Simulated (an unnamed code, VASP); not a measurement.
**Sr in VASP and in the unnamed code**

Contents of POSCAR:

```
Sr
1.0
   -3.6074726382      3.6074726382      1.9063331888
    3.6074726382     -3.6074726382      1.9063331888
    3.6074726382      3.6074726382     -1.9063331888
Sr
2
Direct
    0.7500000000      0.2500000000      0.5000000000
    0.0000000000      0.0000000000      0.0000000000
```

File INCAR.step1:

```
SYSTEM = Sr
PREC = Accurate
ENCUT = 520
ISMEAR = 0
SIGMA = 0.1
LREAL = .FALSE.
LASPH = .TRUE.
NELM = 100
NBANDS = 17
GGA = PE
ALGO = Normal
EDIFF = 1E-4
LWAVE = .TRUE.
LCHARG = .FALSE.
```

File INCAR.step2:

```
SYSTEM = Sr
PREC = Accurate
ENCUT = 520
EDIFF = 1E-6
ISMEAR = 0
SIGMA = 0.1
LREAL = .FALSE.
LASPH = .TRUE.
NELM = 100
ALGO = Normal
ISIF = 2
LWAVE = .FALSE.
LCHARG = .FALSE.
METAGGA = R2SCAN
LMIXTAU = .TRUE.
NBANDS = 17
ISTART = 1
```

Contents of KPOINTS:

```
regular mesh
0
G
  12 12 12
  0 0 0
```

Input for the unnamed code:

```yaml
crystal:
  lattice:
    - [-3.6074726382, 3.6074726382, 1.9063331888]
    - [3.6074726382, -3.6074726382, 1.9063331888]
    - [3.6074726382, 3.6074726382, -1.9063331888]
  atoms:
    - { symbol: Sr, position: [0.75, 0.25, 0.5] }
    - { symbol: Sr, position: [0.0, 0.0, 0.0] }
basis:
  ecutwfc: 500
kpoints:
  mp_grid: { grid: [12, 12, 12] }
hamiltonian:
  xc: r2scan
scf:
  occupations: { method: gaussian, width: 0.1 }
output:
  forces: true
  stress: true
  eigenvalues: true
```

Alike in both runs: task single point; functional r2SCAN; k mesh 12 × 12 × 12; occupations gaussian, width 0.1 eV; no spin polarisation.

```csv
,VASP,unnamed code
version,VASP 6.6.1,unnamed code
potentials or method,"VASP PAW PBE potentials, release 64 (Sr_sv)","scalar-relativistic, plane waves, PAW"
plane-wave cutoff (eV),520,500
valence electrons in the cell,20,20
```

```csv
,VASP,unnamed code,unnamed code less VASP
gap on the k mesh at the Fermi level (eV),none,none,-
pressure (GPa),1.1,1.1,-0.01
"traceless stress, the component that is largest in VASP (GPa)",0.64,0.64,-0.001
```

VASP's potentials were made for PBE, not for r2SCAN. A gap of «none» marks a metal or a gap that the smearing closes.

Time and hardware:

- unnamed code: 57 s of wall time on 1 thread (processor not recorded), started by `dft run input.yaml --threads 1 --pin off --max-ram 2560MiB --backend cpu --events-out ev --progress --plain --runs-dir out`.

Each time is that of a single run on a host shared with other jobs, which can slow it. A run may also have computed things that aren't shown. The unnamed code was a development build. These times show the scale of the cost.
